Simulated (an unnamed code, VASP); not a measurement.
One calculation of ScAlN2, two programs

File INCAR:

```
SYSTEM = ScAlN2
  ALGO = Normal
  EDIFF = 1E-6
  ENCUT = 1330
  GGA = PE
  GGA_COMPAT = .FALSE.
  ISIF = 2
  ISMEAR = 0
  LASPH = .TRUE.
  LCHARG = .TRUE.
  LELF = .TRUE.
  LREAL = .FALSE.
  LVHAR = .TRUE.
  LWAVE = .FALSE.
  NBANDS = 20
  NELM = 120
  PREC = Accurate
  SIGMA = 0.02
```

KPOINTS

```
k-points
0
G
  12 12 12
  0 0 0
```

Contents of POSCAR:

```
ScAlN2
1.0
    1.5276657506      0.8819982324      4.9360877520
   -1.5276657506      0.8819982324      4.9360877520
    0.0000000000     -1.7639964647      4.9360877520
Sc Al N
1 1 2
Direct
    0.0000000000      0.0000000000      0.0000000000
    0.5000000000      0.5000000000      0.5000000000
    0.2435552767      0.2435552767      0.2435552767
    0.7564447233      0.7564447233      0.7564447233
```

Input for the unnamed code:

```yaml
crystal:
  lattice:
    - [1.5276657506, 0.8819982324, 4.936087752]
    - [-1.5276657506, 0.8819982324, 4.936087752]
    - [0.0, -1.7639964647, 4.936087752]
  atoms:
    - { symbol: Sc, position: [0.0, 0.0, 0.0] }
    - { symbol: Al, position: [0.5, 0.5, 0.5] }
    - { symbol: "N", position: [0.2435552767, 0.2435552767, 0.2435552767] }
    - { symbol: "N", position: [0.7564447233, 0.7564447233, 0.7564447233] }
basis:
  ecutwfc: 420
kpoints:
  mp_grid: { grid: [12, 12, 12] }
  band_path:
    path:
      - [[0.0, 0.0, 0.0], [0.5, 0.5, 0.5], [0.8120481, 0.1879519, 0.5]]
      - [[0.5, -0.1879519, 0.1879519], [0.5, 0.0, 0.0], [0.0, 0.0, 0.0], [0.34397595, -0.34397595, 0.0]]
      - [[0.65602405, 0.0, 0.34397595], [0.5, 0.0, 0.5], [0.0, 0.0, 0.0]]
    npoints: 14
hamiltonian:
  xc: pbe
scf:
  occupations: { method: gaussian, width: 0.02 }
  n_extra_bands: 10
output:
  forces: true
  stress: true
  eigenvalues: true
  populations: true
  dos: { projected: true, de: 0.02, nscf_kmesh: { grid: [18, 18, 18] } }
  bader: true
  write_density: true
  write_potential: true
  elf: true
  volumetric_format: npy
```

Alike in both runs: task single point; functional PBE; k mesh 12 × 12 × 12; occupations gaussian, width 0.02 eV; no spin polarisation.

```csv
,VASP,unnamed code
version,VASP 6.6.1,unnamed code
potentials or method,"VASP PAW PBE potentials, release 64 (Sc_sv, Al, N_h)","scalar-relativistic, plane waves, PAW"
plane-wave cutoff (eV),1330,420
valence electrons in the cell,24,24
```

The unnamed code gave:

* gap on the k mesh at the Fermi level (eV): 0.80
* least direct gap on the mesh (eV): 2.62
* pressure (GPa): 0.0
* traceless stress, the component that is largest in VASP (GPa): 0.00
* rms of the force components (eV/Å): 0.000

Task: Which values does VASP return?

Result: gap on the k mesh at the Fermi level (eV): 0.78; least direct gap on the mesh (eV): 2.60; pressure (GPa): 0.6; traceless stress, the component that is largest in VASP (GPa): 0.06; rms of the force components (eV/Å): 0.029.

Atom by atom the forces differ by 0.029 eV/Å (rms over components).

Time and hardware:

|  | unnamed code | VASP |
| --- | --- | --- |
| wall time | 37 s | not given |
| run on | 1 thread | 1 core |
| processor | Intel Xeon 6975P-C (Granite Rapids) | Intel Xeon Platinum 8259CL (Skylake/Cascade Lake) |
| launch command | `dft run input.yaml --threads 1 --pin off --max-ram 2560MiB --backend cpu --events-out ev --progress --plain --runs-dir out` | `mpirun -np 1 vasp_std > vasp.out` |

Each run was timed once on a shared host, so it is rough. A run may also have computed things that aren't shown. The unnamed code was a development build. These times show the scale of the cost.
